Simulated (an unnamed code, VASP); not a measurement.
One calculation of GeSe, two programs

```
CELL_PARAMETERS angstrom
4.58519 0.00000 0.00000
0.00000 3.76668 0.00000
0.00000 0.00000 28.58980
ATOMIC_POSITIONS crystal
Ge 0.11136 0.00000 0.37746
Ge 0.61136 0.50000 0.28712
Se 0.48864 0.50000 0.37335
Se 0.98864 0.00000 0.29122
```

Change from the starting cell: uniaxial_x strain -3.0%.

Alike in both runs: task single point; functional r2SCAN; k mesh 6 × 8 × 1; no spin polarisation.

```csv
,VASP,unnamed code
version,VASP 6.6.1,unnamed code
potentials or method,"VASP PAW PBE potentials, release 64 (Ge_d, Se)","plane waves, PAW"
plane-wave cutoff (eV),450,500
occupations,"gaussian, width 0.01 eV",fixed
valence electrons in the cell,40,60
```

VASP gave:

| Item | Value |
| --- | --- |
| gap on the k mesh at the Fermi level (eV) | 1.68 |
| rms of the force components (eV/Å) | 0.008 |

What did the unnamed code give for the same quantities?

gap on the k mesh at the Fermi level (eV): 1.68; rms of the force components (eV/Å): 0.001.

VASP's potentials were made for PBE, not for r2SCAN. VASP's potentials hold 40 valence electrons a cell and the unnamed code's 60, so a difference there can come from the potentials and not from the codes.

Time and hardware:

- unnamed code: 31 s of wall time on 2 threads of an AMD EPYC 7R13 (Zen 3), started by `dft run input.yaml --threads 2 --pin off --max-ram 20275MiB --backend cpu --events-out ev --progress --plain --runs-dir out`.

Each time is that of a single run on a shared host, so it is rough. A run may also have computed things that aren't shown. The unnamed code was a development build. These times show the scale of the cost.
